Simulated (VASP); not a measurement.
The system is GaSb2.

```
Ga Sb
1.0
     3.39631    0.00000    0.00000
    -1.69816    2.94129    0.00000
     0.00000    0.00000   23.98622
Ga Sb
2 4
Direct
  0.00000 0.00000 0.00000
  0.00000 0.00000 0.50000
  0.33333 0.66667 0.90951
  0.33333 0.66667 0.59049
  0.66667 0.33333 0.09049
  0.66667 0.33333 0.40951
```

The cell was generated, and may not be a known phase.

```yaml
Program: VASP 6.6.1
Task: relaxation of cell and atoms
Functional: PBE
Potentials_or_basis: VASP PAW PBE potentials, release 64 (Ga_d, Sb)
Cutoff: 600 eV
k_mesh: 12 × 12 × 2
Occupations: gaussian, width 0.1 eV
Spin: no spin polarisation
```

At the start: pressure 0.0 GPa; volume 39.94 Å³/atom.

How do energy, volume and symmetry change on relaxing?

Over 5 steps the energy falls by 6.3 meV/atom and the volume is 40.11 Å³/atom (+0.4 %); space group P6_3/mmc (No. 194, to 0.1 Å) before and after.

Step by step:
```tsv
step	energy change (eV)	largest force (eV/Å)	pressure (GPa)	volume (Å³)
1	0.0000	0.2030	0.05	239.61
2	-0.0335	0.0643	0.03	239.99
3	-0.0379	0.0088	0.05	240.16
4	-0.0379	0.0130	0.05	240.17
5	-0.0379	0.0001	-0.01	240.63
```

Final structure:
```yaml
crystal:
  lattice:
    - [3.44135, 0.00000, 0.00000]
    - [-1.72067, 2.98030, 0.00000]
    - [0.00000, 0.00000, 23.46207]
  atoms:
    - { symbol: Ga, position: [0.00000, 0.00000, 0.00000] }
    - { symbol: Ga, position: [0.00000, 0.00000, 0.50000] }
    - { symbol: Sb, position: [0.33333, 0.66667, 0.91011] }
    - { symbol: Sb, position: [0.33333, 0.66667, 0.58989] }
    - { symbol: Sb, position: [0.66667, 0.33333, 0.08989] }
    - { symbol: Sb, position: [0.66667, 0.33333, 0.41011] }
```

Caveat: the highest band is partly filled, so the run has too few bands; the relaxation moved the vacuum too, so the length across it says nothing of the material.

Time and hardware: the PBE cell relaxation behind this (6 atoms in its input) took 8.8 min (wall time) on one MPI rank of AMD EPYC 9R45 (Zen 5). Launch command: `mpirun -np 1 vasp_std > vasp.out`. The host was shared with other jobs.
